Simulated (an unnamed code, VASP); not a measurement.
GaSb: VASP beside the unnamed code

File INCAR:

```
SYSTEM = GaSb
ALGO     = Normal         ! electronic algorithm
EDIFF    = 1E-6           ! SCF threshold, eV
ENCUT    = 500            ! plane-wave cutoff, eV
GGA      = PS             ! functional
GGA_COMPAT= .FALSE.      
ISIF     = 2              ! what is computed and relaxed
ISMEAR   = 0              ! smearing method
LASPH    = .TRUE.         ! aspherical terms in the spheres
LCHARG   = .FALSE.        ! write CHGCAR
LREAL    = .FALSE.        ! projectors in reciprocal space
LWAVE    = .FALSE.        ! write WAVECAR
NBANDS   = 16             ! bands
NELM     = 120            ! most SCF steps
PREC     = Accurate       ! precision mode
SIGMA    = 0.01           ! smearing width, eV
```

File KPOINTS:

```
k-points
0
G
  10 10 10
  0 0 0
```

Contents of POSCAR:

```
GaSb
1.0
    0.0158129922      3.0706408622      3.0425916698
    3.0706408622      0.0158129922      3.0425916698
    3.0864538544      3.0864538544      0.0000000000
Ga Sb
1 1
Direct
    0.0007743171      0.0007743171     -0.0007743171
    0.2492256829      0.2492256829      0.2507743171
```

Input for the unnamed code:

```yaml
crystal:
  lattice:
    - [0.0158129922, 3.0706408622, 3.0425916698]
    - [3.0706408622, 0.0158129922, 3.0425916698]
    - [3.0864538544, 3.0864538544, 0.0]
  atoms:
    - { symbol: Ga, position: [0.0007743171, 0.0007743171, -0.0007743171] }
    - { symbol: Sb, position: [0.2492256829, 0.2492256829, 0.2507743171] }
basis:
  ecutwfc: 600.0
kpoints:
  mp_grid: { grid: [10, 10, 10] }
  band_path:
    path:
      - [0.0, 0.0, 0.0]
      - [0.0, 0.0, 0.0]
      - [0.0, 0.0, 0.0]
      - [0.0, 0.0, 0.0]
      - [0.0, 0.0, 0.0]
      - [0.0, 0.0, 0.0]
      - [0.0, 0.0, 0.0]
      - [0.0, 0.0, 0.0]
      - [0.0, 0.0, 0.0]
      - [0.0, 0.0, 0.0]
      - [0.0, 0.0, 0.0]
      - [0.0, 0.0, 0.0]
      - [0.0, 0.0, 0.0]
      - [0.0, 0.0, 0.0]
      - [0.0, 0.0, 0.0]
      - [0.0, 0.0, 0.0]
      - [0.0, 0.0, 0.0]
      - [0.0, 0.0, 0.0]
      - [0.0, 0.0, 0.0]
      - [0.0, 0.0, 0.0]
      - [0.0, 0.0, 0.0]
      - [0.0, 0.0, 0.0]
      - [0.0, 0.0, 0.0]
      - [0.0, 0.0, 0.0]
      - [0.0, 0.0, 0.0]
      - [0.0, 0.0, 0.0]
      - [0.3, 0.3, 0.0]
      - [0.3166666667, 0.3166666667, 0.0]
      - [0.3333333333, 0.3333333333, 0.0]
      - [0.35, 0.35, 0.0]
      - [0.3666666667, 0.3666666667, 0.0]
      - [0.3833333333, 0.3833333333, 0.0]
      - [0.4, 0.4, 0.0]
      - [0.4166666667, 0.4166666667, 0.0]
      - [0.4333333333, 0.4333333333, 0.0]
      - [0.45, 0.45, 0.0]
      - [0.4666666667, 0.4666666667, 0.0]
      - [0.4833333333, 0.4833333333, 0.0]
      - [0.5, 0.5, 0.0]
      - [0.0, 0.3, 0.3]
      - [0.0, 0.3166666667, 0.3166666667]
      - [0.0, 0.3333333333, 0.3333333333]
      - [0.0, 0.35, 0.35]
      - [0.0, 0.3666666667, 0.3666666667]
      - [0.0, 0.3833333333, 0.3833333333]
      - [0.0, 0.4, 0.4]
      - [0.0, 0.4166666667, 0.4166666667]
      - [0.0, 0.4333333333, 0.4333333333]
      - [0.0, 0.45, 0.45]
      - [0.0, 0.4666666667, 0.4666666667]
      - [0.0, 0.4833333333, 0.4833333333]
      - [0.0, 0.5, 0.5]
      - [0.5, 0.5, 0.5]
      - [0.5, 0.5, 0.5]
      - [0.5, 0.5, 0.5]
      - [0.5, 0.5, 0.5]
      - [0.5, 0.5, 0.5]
      - [0.5, 0.5, 0.5]
      - [0.5, 0.5, 0.5]
      - [0.5, 0.5, 0.5]
      - [0.5, 0.5, 0.5]
      - [0.5, 0.5, 0.5]
      - [0.5, 0.5, 0.5]
      - [0.5, 0.5, 0.5]
      - [0.5, 0.5, 0.5]
      - [0.0, 0.0, 0.5]
      - [0.0, 0.0, 0.5]
      - [0.0, 0.0, 0.5]
      - [0.0, 0.0, 0.5]
      - [0.0, 0.0, 0.5]
      - [0.0, 0.0, 0.5]
      - [0.0, 0.0, 0.5]
      - [0.0, 0.0, 0.5]
      - [0.0, 0.0, 0.5]
      - [0.0, 0.0, 0.5]
      - [0.0, 0.0, 0.5]
      - [0.0, 0.0, 0.5]
      - [0.0, 0.0, 0.5]
    npoints: 1
hamiltonian:
  xc: pbesol
  pseudopotentials: { kind: paw, paw: { folder: soft_1 } }
scf:
  occupations: { method: gaussian, width: 0.01 }
  n_extra_bands: 5
output:
  eigenvalues: true
```

Alike in both runs: task single point; functional PBEsol; k mesh 10 × 10 × 10; occupations gaussian, width 0.01 eV; no spin polarisation.

|  | VASP | unnamed code |
| --- | --- | --- |
| version | VASP 6.6.1 | unnamed code |
| potentials or method | VASP PAW PBE potentials, release 64 (Ga_d, Sb) | scalar-relativistic, plane waves, PAW |
| plane-wave cutoff (eV) | 500 | 600 |
| valence electrons in the cell | 18 | 28 |

|  | VASP | unnamed code | unnamed code less VASP |
| --- | --- | --- | --- |
| gap on the k mesh at the Fermi level (eV) | 0.02 | 0.02 | -0.001 |
| least direct gap on the mesh (eV) | 0.02 | 0.02 | -0.001 |

VASP's potentials were made for PBE, not for PBEsol, and the unnamed code warns of the same on its side. VASP's potentials hold 18 valence electrons a cell and the unnamed code's 28, so a difference there can come from the potentials and not from the codes.

Neither program's run includes spin-orbit coupling.

Time and hardware:

- unnamed code: 8.5 s of wall time on 3 threads of an Intel Xeon at 2.3 GHz, started by `dft run input.yaml --threads 3 --pin off --max-ram 6144MiB --backend cpu --events-out ev --progress --plain --runs-dir out`.

Each time is that of a single run on a host shared with other jobs, which can slow it. A run may also have computed things that aren't shown. The unnamed code was a development build. These times show the scale of the cost.
